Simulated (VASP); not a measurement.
# MoS2 (P6_3/mmc) in VASP: notebook

The runs below take MoS2 through single point, with PBE.

All numbers are computed with VASP 6.6.1; they aren't measurements. Logs are shortened: lines on timing, memory, paths and dates and some standing lists are left out, and cuts for length are marked.

**Measured values to compare with.**

From “Multiwavelength excitation Raman Scattering Analysis of bulk and 2 dimensional MoS2: Vibrational properties of atomically thin MoS2 layers”, 2015, arxiv:1506.03228, for a bulk crystal of MoS2 at 300 K: band gap 1.3 eV (indirect).

How close the calculation comes is told below.

## Step 1: The cell of the first run

It takes space group P6_3/mmc (No. 194, hexagonal). The conventional cell has a = 3.183 Å, b = 3.183 Å, c = 13.875 Å, α = 90.00°, β = 90.00°, γ = 120.00°. Mo (site symmetry -6m2) has 6 S at 2.41 Å and 6 Mo at 3.18 Å within 3.2 Å. S (site symmetry 3m) has 3 Mo at 2.41 Å and 7 S at 3.13 to 3.18 Å within 3.2 Å.

## Step 2: Single point, PBE (20.29 Å³/atom)

File INCAR:

```
SYSTEM = MoS2
PREC = Accurate
ENCUT = 520
EDIFF = 1E-6
ISMEAR = 0
SIGMA = 0.02
LREAL = .FALSE.
LASPH = .TRUE.
NELM = 100
ALGO = Normal
ISIF = 2
LWAVE = .FALSE.
LCHARG = .FALSE.
GGA = PE
NBANDS = 35
```

File KPOINTS:

```
Automatic mesh
0
G
  12 12 2
  0 0 0
```

File POSCAR:

```
MoS2
1.0
    3.1830421392      0.0000000000      0.0000000000
   -1.5915210696      2.7565953538      0.0000000000
    0.0000000000      0.0000000000     13.8747058058
Mo S
2 4
Direct
    0.3333333333      0.6666666667      0.2500000000
    0.6666666667      0.3333333333      0.7500000000
    0.3333333333      0.6666666667      0.6373606956
    0.6666666667      0.3333333333      0.1373606956
    0.3333333333      0.6666666667      0.8626393044
    0.6666666667      0.3333333333      0.3626393044
```

Potentials or basis: VASP PAW PBE potentials, release 64 (Mo_sv, S).

Launch:

```console
$ cat potpaw_PBE.64/Mo_sv/POTCAR potpaw_PBE.64/S/POTCAR > POTCAR
$ mpirun -np 1 vasp_std > vasp.out
```

OUTCAR:

```text
SYSTEM = MoS2
   PREC = Accurate
   ENCUT = 520
   EDIFF = 1E-6
   ISMEAR = 0
   LREAL = .FALSE.
   LASPH = .TRUE.
   NELM = 100
   ISIF = 2
   GGA = PE

 ion  position               nearest neighbor table
   1  0.333  0.667  0.250-   4 2.41   6 2.41   4 2.41   6 2.41   4 2.41   6 2.41
   2  0.667  0.333  0.750-   3 2.41   5 2.41   3 2.41   5 2.41   3 2.41   5 2.41
   3  0.333  0.667  0.637-   2 2.41   2 2.41   2 2.41
   4  0.667  0.333  0.137-   1 2.41   1 2.41   1 2.41
   5  0.333  0.667  0.863-   2 2.41   2 2.41   2 2.41
   6  0.667  0.333  0.363-   1 2.41   1 2.41   1 2.41

  LATTYP: Found a hexagonal cell.
 ALAT       =     3.1830421392
 C/A-ratio  =     4.3589450592

  Lattice vectors:

 A1 = (   3.1830421392,   0.0000000000,   0.0000000000)
 A2 = (  -1.5915210696,   2.7565953538,   0.0000000000)
 A3 = (   0.0000000000,   0.0000000000,  13.8747058058)

Analysis of symmetry for initial positions (statically):
=====================================================================
 Subroutine PRICEL returns:
 Original cell was already a primitive cell.

 Routine SETGRP: Setting up the symmetry group for a
 hexagonal supercell.

 Subroutine GETGRP returns: Found 24 space group operations
 (whereof 12 operations were pure point group operations)
 out of a pool of 24 trial point group operations.

The static configuration has the point symmetry D_3d.
 The point group associated with its full space group is D_6h.

Analysis of symmetry for dynamics (positions and initial velocities):
=====================================================================
 Subroutine PRICEL returns:
 Original cell was already a primitive cell.

 Routine SETGRP: Setting up the symmetry group for a
 hexagonal supercell.

 Subroutine GETGRP returns: Found 24 space group operations
 (whereof 12 operations were pure point group operations)
 out of a pool of 24 trial point group operations.

The dynamic configuration has the point symmetry D_3d.
 The point group associated with its full space group is D_6h.

 Subroutine INISYM returns: Found 24 space group operations
 (whereof 12 operations are pure point group operations),
 and found     1 'primitive' translations

----------------------------------------------------------------------------------------

                                     Primitive cell

  volume of cell :     121.7417

  direct lattice vectors                    reciprocal lattice vectors
     3.183042139  0.000000000  0.000000000     0.314164864  0.181383169  0.000000000
    -1.591521070  2.756595354  0.000000000     0.000000000  0.362766337  0.000000000
     0.000000000  0.000000000 13.874705806     0.000000000  0.000000000  0.072073600

  length of vectors
     3.183042139  3.183042139 13.874705806     0.362766337  0.362766337  0.072073600

  position of ions in fractional coordinates (direct lattice)
     0.333333333  0.666666667  0.250000000
     0.666666667  0.333333333  0.750000000
     0.333333333  0.666666667  0.637360696
     0.666666667  0.333333333  0.137360696
     0.333333333  0.666666667  0.862639304
     0.666666667  0.333333333  0.362639304

  ion indices of the primitive-cell ions
   primitive index   ion index
                 1           1
                 2           2
                 3           3
                 4           4
                 5           5
                 6           6

----------------------------------------------------------------------------------------

 KPOINTS: Automatic mesh

Automatic generation of k-mesh.
 Grid dimensions read from file:
 generate k-points for:   12   12    2

 Generating k-lattice:

  Cartesian coordinates                     Fractional coordinates (reciprocal lattice)
     0.026180405  0.015115264  0.000000000     0.083333333 -0.000000000  0.000000000
     0.000000000  0.030230528  0.000000000     0.000000000  0.083333333  0.000000000
     0.000000000  0.000000000  0.036036800     0.000000000  0.000000000  0.500000000

  Length of vectors
     0.030230528  0.030230528  0.036036800

  Shift w.r.t. Gamma in fractional coordinates (k-lattice)
     0.000000000  0.000000000  0.000000000

 Subroutine IBZKPT returns following result:
 ===========================================

 Found     38 irreducible k-points:

 Following reciprocal coordinates:
            Coordinates               Weight
  0.000000  0.000000  0.000000      1.000000
  0.083333 -0.000000  0.000000      6.000000
  0.166667 -0.000000  0.000000      6.000000
  0.250000 -0.000000  0.000000      6.000000
  0.333333 -0.000000  0.000000      6.000000
  0.416667 -0.000000  0.000000      6.000000
[... 16 lines left out ...]
  0.250000 -0.000000  0.500000      6.000000
  0.333333 -0.000000  0.500000      6.000000
 [... further k-points ...]
   k-points           NKPTS =     38   k-points in BZ     NKDIM =     38   number of bands    NBANDS=     35
   number of dos      NEDOS =    301   number of ions     NIONS =      6
   total plane-waves  NPLWV =  62208
   dimension x,y,z NGX =    24 NGY =   24 NGZ =  108
   dimension x,y,z NGXF=    48 NGYF=   48 NGZF=  216
   ions per type =               2   4
   NGX,Y,Z   is equivalent  to a cutoff of  12.53, 12.53, 12.94 a.u.
   NGXF,Y,Z  is equivalent  to a cutoff of  25.07, 25.07, 25.88 a.u.
 SYSTEM =  MoS2
   PREC   = accura    normal or accurate (medium, high low for compatibility)
   ISTART =      0    job   : 0-new  1-cont  2-samecut
   ICHARG =      2    charge: 1-file 2-atom 10-const
   ISPIN  =      1    spin polarized calculation?
   LNONCOLLINEAR =      F non collinear calculations
   LSORBIT =      F    spin-orbit coupling
   LASPH  =      T    aspherical Exc in radial PAW
   ENCUT  =  520.0 eV  38.22 Ry    6.18 a.u.   5.92  5.92 25.80*2*pi/ulx,y,z
   NELM   =    100;   NELMIN=  2; NELMDL= -5     # of ELM steps
   EDIFF  = 0.1E-05   stopping-criterion for ELM
   LREAL  =      F    real-space projection
   EDIFFG = 0.1E-04   stopping-criterion for IOM
   NSW    =      0    number of steps for IOM
   IBRION =     -1    ionic relax: 0-MD 1-quasi-New 2-CG
   NFREE  =      0    steps in history (QN), initial steepest desc. (CG)
   ISIF   =      2    stress and relaxation
   ISYM   =      2    0-nonsym 1-usesym 2-fastsym
   POTIM  = 0.5000    time-step for ionic-motion
   TEBEG  =    0.0;   TEEND  =   0.0 temperature during run
   PSTRESS=    0.0 pullay stress
   NELECT =      52.0000    total number of electrons
   NUPDOWN=      -1.0000    fix difference up-down
   EMIN   =  10.00;   EMAX   =-10.00  energy-range for DOS
   EFERMI =   0.00;   METHOD = LEGACY
   ISMEAR =     0;   SIGMA  =   0.02  broadening in eV -4-tet -1-fermi 0-gaus
   EFERMI_NEDOS =   21; number of points for ismear=-14 and -15
   IALGO  =     38    algorithm
   IMIX   =      4    mixing-type and parameters
     AMIX     =   0.40;   BMIX     =  1.00
     AMIX_MAG =   1.60;   BMIX_MAG =  1.00
  volume/ion in A,a.u.               =      20.29       136.93
  Fermi-wavevector in a.u.,A,eV,Ry     =   1.232905  2.329852 20.681594  1.520054
  Thomas-Fermi vector in A             =   2.367656
   LORBIT       =      0    0 simple, 1 ext, 2 COOP (PROOUT), +10 PAW based schemes
   GGA     = PE    functional components
   LHFCALC =     F    Hartree Fock is set to
   AEXX    =    0.0000 exact exchange contribution
   IVDW    =     0    specifies the selected vdW correction
   LEPSILON=     F    determine dielectric tensor
   LRPA    =     F    only Hartree local field effects (RPA)
 non-spin polarized calculation
 Gauss-broadening in eV      SIGMA  =   0.02
  energy-cutoff  :      520.00
  volume of cell :      121.74
 maximum number of plane-waves:      3304
 NGX is ok and might be reduce to    24

 number of electron      51.9999997 magnetization

 Free energy of the ion-electron system (eV)
  ---------------------------------------------------
  ext. energy  EPLUGINS =         0.00000000
  ---------------------------------------------------
  free energy    TOTEN  =       -43.71104729 eV

  energy without entropy =      -43.71104729  energy(sigma->0) =      -43.71104729

 E-fermi :   5.8379     XC(G=0):  -9.9145

 val. band max:        5.6245154666   @ k =   0.0000   0.0000   0.0000
 cond. band min:       6.9733850370   @ k =   0.3333   0.3333   0.0000
 fundamental gap:      1.3488695704
 Fermi energy:         5.8379164554

 k-point     1 :       0.0000    0.0000    0.0000
  band No.  band energies     occupation
      1     -55.5643      2.00000
      2     -55.5643      2.00000
      3     -29.7034      2.00000
      4     -29.7034      2.00000
      5     -29.4993      2.00000
      6     -29.4993      2.00000
[... 27 lines left out ...]
     34       8.3235      0.00000
     35      11.3128      0.00000

 k-point     2 :       0.0833   -0.0000    0.0000
  band No.  band energies     occupation
      1     -55.5618      2.00000
      2     -55.5618      2.00000
      3     -29.6985      2.00000
      4     -29.6985      2.00000
      5     -29.5247      2.00000
      6     -29.5247      2.00000
[... 27 lines left out ...]
     34       8.2486      0.00000
     35      11.7674      0.00000

 k-point     3 :       0.1667   -0.0000    0.0000
  band No.  band energies     occupation
      1     -55.5550      2.00000
      2     -55.5550      2.00000
      3     -29.6849      2.00000
      4     -29.6849      2.00000
      5     -29.5937      2.00000
      6     -29.5937      2.00000
[... 27 lines left out ...]
     34       8.6674      0.00000
     35      12.5142      0.00000
[... 723 lines left out ...]
 k-point    23 :       0.2500   -0.0000    0.5000
  band No.  band energies     occupation
      1     -55.5457      2.00000
      2     -55.5457      2.00000
      3     -29.6867      2.00000
      4     -29.6867      2.00000
      5     -29.6664      2.00000
      6     -29.6664      2.00000
[... 27 lines left out ...]
     34       9.0773      0.00000
     35      13.0253      0.00000

 k-point    24 :       0.3333   -0.0000    0.5000
  band No.  band energies     occupation
      1     -55.5363      2.00000
      2     -55.5363      2.00000
      3     -29.7783      2.00000
      4     -29.7783      2.00000
      5     -29.6477      2.00000
      6     -29.6477      2.00000
[... 27 lines left out ...]
     34       9.3864      0.00000
     35      12.8247      0.00000

 [... further k-points ...]

------------------------ aborting loop because EDIFF is reached ----------------------------------------

  FORCE on cell =-STRESS in cart. coord.  units (eV):
  Direction    XX          YY          ZZ          XY          YZ          ZX
  --------------------------------------------------------------------------------------
  -------------------------------------------------------------------------------------
  Total        0.0903905      0.0903905      0.0484741      0.0000000     -0.0000000      0.0000000
  in kB        1.1895810      1.1895810      0.6379417      0.0000000     -0.0000000      0.0000000
  external PRESSURE =       1.0057013 kB  Pullay stress =       0.0000000 kB

 VOLUME and BASIS-vectors are now :
 -----------------------------------------------------------------------------
  energy-cutoff  :      520.00
  volume of cell :      121.74
      direct lattice vectors                 reciprocal lattice vectors
     3.183042139  0.000000000  0.000000000     0.314164864  0.181383169  0.000000000
    -1.591521070  2.756595354  0.000000000     0.000000000  0.362766337  0.000000000
     0.000000000  0.000000000 13.874705806     0.000000000  0.000000000  0.072073600

 POSITION                                       TOTAL-FORCE (eV/Angst)
 -----------------------------------------------------------------------------------
     -0.00000      1.83773      3.46868        -0.000000     -0.000000      0.000000
      1.59152      0.91887     10.40603        -0.000000      0.000000      0.000000
     -0.00000      1.83773      8.84319         0.000000     -0.000000      0.011950
      1.59152      0.91887      1.90584         0.000000     -0.000000      0.011950
     -0.00000      1.83773     11.96887         0.000000      0.000000     -0.011950
      1.59152      0.91887      5.03151         0.000000      0.000000     -0.011950
 -----------------------------------------------------------------------------------
    total drift:                               -0.000000      0.000000     -0.000000

  FREE ENERGIE OF THE ION-ELECTRON SYSTEM (eV)
  ---------------------------------------------------
  free  energy   TOTEN  =       -43.7110472932 eV

  energy  without entropy=      -43.7110472932  energy(sigma->0) =      -43.71104729
```

It took 60 s on 1 thread of Intel Xeon 6975P-C (Granite Rapids), shared host; peak memory 0.3 GiB.

What came out:

```yaml
Free_energy: -43.7110 eV
Pressure: 0.1 GPa
Largest_force: 0.012 eV/Å
Band_gap_on_the_k_mesh: 1.35 eV (least direct gap 1.66 eV)
```

Forces in eV/Å, atoms in the order of the input:
```
Mo   0.000  0.000  0.000
Mo   0.000  0.000  0.000
S    0.000  0.000  0.012
S    0.000  0.000  0.012
S    0.000  0.000 -0.012
S    0.000  0.000 -0.012
```

Caveat: this functional lacks dispersion, which binds layers or chains, so the pressure and a relaxed spacing across them are unreliable. A k mesh can miss the band edges.

## Step 3: Single point, PBE (20.94 Å³/atom)

This run uses another cell than the first one, of 20.94 Å³/atom.

File INCAR:

```
PREC = Accurate
ENCUT = 520
EDIFF = 1E-6
ISMEAR = 0
SIGMA = 0.02
LREAL = False
LASPH = True
NELM = 100
ALGO = Normal
ISIF = 2
LWAVE = False
LCHARG = False
GGA = PE
NBANDS = 35
```

File KPOINTS:

```
regular mesh
0
Gamma
  12 12 2
```

File POSCAR:

```
MoS2
1.0
    3.1843530400      0.0000000000      0.0000000000
   -1.5921765200      2.7577306272      0.0000000000
    0.0000000000      0.0000000000     14.3057298250
Mo S
2 4
Direct
    0.3333333333      0.6666666667      0.2500000000
    0.6666666667      0.3333333333      0.7500000000
    0.3333333333      0.6666666667      0.6407631383
    0.6666666667      0.3333333333      0.1407631383
    0.3333333333      0.6666666667      0.8592368617
    0.6666666667      0.3333333333      0.3592368617
```

Potentials or basis: VASP PAW PBE potentials, release 64 (Mo_sv, S).

Launch:

```console
$ cat potpaw_PBE.64/Mo_sv/POTCAR potpaw_PBE.64/S/POTCAR > POTCAR
$ mpirun -np 1 vasp_std > vasp.out
```

Run time: 62 s. Hardware: 1 thread of Intel Xeon 6975P-C (Granite Rapids), shared host; peak memory 0.31 GiB.

The run converged. Its results:

| Property | Result |
| --- | --- |
| Free energy | -43.7144 eV |
| Pressure | 0.0 GPa |
| Largest force | 0.012 eV/Å |
| Band gap on the k mesh | 1.40 eV (least direct gap 1.67 eV) |

Forces on the atoms (eV/Å):
```
Mo   0.000  0.000  0.000
Mo   0.000  0.000  0.000
S    0.000  0.000  0.012
S    0.000  0.000  0.012
S    0.000  0.000 -0.012
S    0.000  0.000 -0.012
```

Levels at points of the mesh, in eV from the valence-band top:
| k point | band 22 | band 23 | band 24 | band 25 | band 26 | band 27 | band 28 | band 29 | band 30 | band 31 |
| --- | --- | --- | --- | --- | --- | --- | --- | --- | --- | --- |
| (0.00, 0.00, 0.00) | -1.76 | -1.76 | -1.62 | -0.50 | 0.00 | 2.49 | 2.49 | 2.50 | 2.50 | 2.73 |
| (0.50, 0.00, 0.00) | -2.13 | -1.25 | -1.23 | -0.90 | -0.89 | 1.98 | 1.98 | 2.45 | 2.53 | 3.45 |
| (0.00, 0.00, 0.50) | -1.76 | -1.76 | -1.76 | -0.20 | -0.20 | 2.50 | 2.50 | 2.50 | 2.50 | 2.74 |
| (0.50, 0.00, 0.50) | -2.14 | -1.24 | -1.24 | -0.89 | -0.89 | 1.98 | 1.98 | 2.49 | 2.49 | 3.60 |

Caveat: this functional lacks dispersion, which binds layers or chains, so the pressure and a relaxed spacing across them are unreliable. A k mesh can miss the band edges.

## Step 4: Single point, PBE

This run uses another cell than the first one, of 21.59 Å³/atom.

File INCAR:

```
SYSTEM = MoS2
  PREC = Accurate
  ENCUT = 520
  EDIFF = 1E-6
  ISMEAR = 0
  SIGMA = 0.02
  LREAL = .False.
  LASPH = .True.
  NELM = 80
  ALGO = Normal
  ISIF = 2
  LWAVE = .False.
  LCHARG = .False.
  GGA = PE
  NBANDS = 35
```

File KPOINTS:

```
Automatic mesh
0
Gamma
  12 12 2
  0 0 0
```

File POSCAR:

```
MoS2
1.0
    3.1853101176      0.0000000000      0.0000000000
   -1.5926550588      2.7585594808      0.0000000000
    0.0000000000      0.0000000000     14.7393137561
Mo S
2 4
Direct
    0.3333333333      0.6666666667      0.2500000000
    0.6666666667      0.3333333333      0.7500000000
    0.3333333333      0.6666666667      0.6440064111
    0.6666666667      0.3333333333      0.1440064111
    0.3333333333      0.6666666667      0.8559935889
    0.6666666667      0.3333333333      0.3559935889
```

Launch:

```console
$ cat potpaw_PBE.64/Mo_sv/POTCAR potpaw_PBE.64/S/POTCAR > POTCAR
$ mpirun -np 1 vasp_std > vasp.out
```

It took 62 s on 1 thread of Intel Xeon 6975P-C (Granite Rapids), shared host; peak memory 0.31 GiB.

Results (log left out):

```yaml
Free_energy: -43.7155 eV
Pressure: -0.1 GPa
Largest_force: 0.007 eV/Å
Band_gap_on_the_k_mesh: 1.45 eV (least direct gap 1.67 eV)
```

Forces in eV/Å, atoms in the order of the input:
```
Mo   0.000  0.000  0.000
Mo   0.000  0.000  0.000
S    0.000  0.000  0.007
S    0.000  0.000  0.007
S    0.000  0.000 -0.007
S    0.000  0.000 -0.007
```

Levels at points of the mesh, in eV from the valence-band top:
| k point | band 23 | band 24 | band 25 | band 26 | band 27 | band 28 | band 29 | band 30 |
| --- | --- | --- | --- | --- | --- | --- | --- | --- |
| (0.00, 0.00, 0.00) | -1.71 | -1.67 | -0.40 | 0.00 | 2.54 | 2.54 | 2.54 | 2.54 |
| (0.50, 0.00, 0.00) | -1.20 | -1.19 | -0.84 | -0.84 | 2.02 | 2.03 | 2.50 | 2.56 |
| (0.00, 0.00, 0.50) | -1.71 | -1.71 | -0.17 | -0.17 | 2.54 | 2.54 | 2.54 | 2.54 |
| (0.50, 0.00, 0.50) | -1.19 | -1.19 | -0.84 | -0.84 | 2.02 | 2.02 | 2.54 | 2.54 |

Caveat: this functional lacks dispersion, which binds layers or chains, so the pressure and a relaxed spacing across them are unreliable.

(Continued in part 2 of 2.)
